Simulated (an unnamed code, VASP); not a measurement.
One calculation of NiO, two programs

```
Ni O
1.0
     0.00000    2.09131    2.09131
     2.09131    0.00000    2.09131
     2.09131    2.09131    0.00000
Ni O
1 1
Direct
  0.00000 0.00000 0.00000
  0.50000 0.50000 0.50000
```

Alike in both runs: task single point; functional PBEsol; k mesh 10 × 10 × 10; occupations gaussian, width 0.05 eV; non-collinear spin, spin-orbit coupling; Hubbard terms Ni d U = 7.2 eV.

```csv
,VASP,unnamed code
version,VASP 6.6.1,unnamed code
potentials or method,"VASP PAW PBE potentials, release 64 (Ni_sv_GW, O)","plane waves, PAW"
plane-wave cutoff (eV),700,420
valence electrons in the cell,24,24
```

|  | VASP | unnamed code | unnamed code less VASP |
| --- | --- | --- | --- |
| pressure (GPa) | 0.5 | 3.7 | +3.15 |
| net moment per atom (μB) | 1.00 | 1.00 | -0.002 |

VASP's potentials were made for PBE, not for PBEsol. The programs project onto different local orbitals, so the same U acts differently, and such runs can settle in different states. The unnamed code's warnings: stress scf threshold loose.

Run times:

- unnamed code: 5.5 min of wall time on 4 threads of an Intel Xeon at 2.5 GHz (Skylake/Cascade Lake), started by `dft run input.yaml --threads 4 --pin off --max-ram 9216MiB --backend cpu --events-out ev --progress --plain --runs-dir out`.

Each run was timed once on a host shared with other jobs, which can slow it. A time includes anything else that the run computed. The unnamed code was a development build.
